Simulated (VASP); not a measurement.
**Co: relaxation of cell and atoms with PBE**

Co:

```
Co
1.0
     0.00000    1.76910    1.76910
     1.76910    0.00000    1.76910
     1.76910    1.76910    0.00000
Co
1
Direct
  0.00000 0.00000 0.00000
```

This isn't the form of Co at room conditions, which is hcp.

* Program: VASP 6.6.1
* Task: relaxation of cell and atoms
* Functional: PBE
* Potentials or basis: VASP PAW PBE potentials, release 64 (Co_sv)
* Cutoff: 690 eV
* k mesh: 15 × 15 × 15
* Occupations: fermi-dirac, width 0.1 eV
* Spin: no spin polarisation
* Dipole correction: no
* Further INCAR settings: ALGO = Normal; EDIFF = 1e-07; IBRION = 2; EDIFFG = -0.01; NSW = 80; ISIF = 3

| Quantity | Value |
| --- | --- |
| Relaxed volume | 10.30 Å³/atom |
| Relaxed cell | a = 2.443 Å, b = 2.443 Å, c = 2.443 Å, α = 60.00°, β = 60.00°, γ = 60.00° |
| Space group after relaxing (to 0.1 Å) | Fm-3m (No. 225) |
| Energy gained by relaxing | 41.0 meV/atom |
| Ionic steps | 4 |
| Pressure after relaxing | 0.0 GPa |
| Band gap on the k mesh | zero (an odd number of electrons rules out a gap without spin polarisation) |

Step by step:
```
step  energy change (eV)  largest force (eV/Å)  pressure (GPa)  volume (Å³)
   1              0.0000                0.0000          -15.95        11.07
   2              0.0351                0.0000           29.38         9.40
   3             -0.0409                0.0000           -0.40        10.32
   4             -0.0410                0.0000           -0.01        10.30
```

Final structure:
```cif
data_structure
_symmetry_space_group_name_H-M 'P 1'
_symmetry_Int_Tables_number 1
_cell_length_a 2.4426
_cell_length_b 2.4426
_cell_length_c 2.4426
_cell_angle_alpha 60.000
_cell_angle_beta 60.000
_cell_angle_gamma 60.000
_cell_volume 10.30
loop_
_atom_site_label
_atom_site_type_symbol
_atom_site_fract_x
_atom_site_fract_y
_atom_site_fract_z
_atom_site_occupancy
Co1 Co 0.00000 0.00000 0.00000 1
```

Levels at points of the mesh, in eV from the Fermi level:
```csv
k point,band 6,band 7,band 8,band 9,band 10,band 11
"(0.00, 0.00, 0.00)",-1.93,-1.93,-1.93,-0.56,-0.56,23.32
```

It took 25 s on 1 thread of Intel(R) Xeon(R) 6975P-C (Granite Rapids) (shared host), peak memory 0.15 GiB.

Caveat: the run has no spin polarisation. Spin polarisation is off, so any magnetic state and its effect on volume and gap are missing.
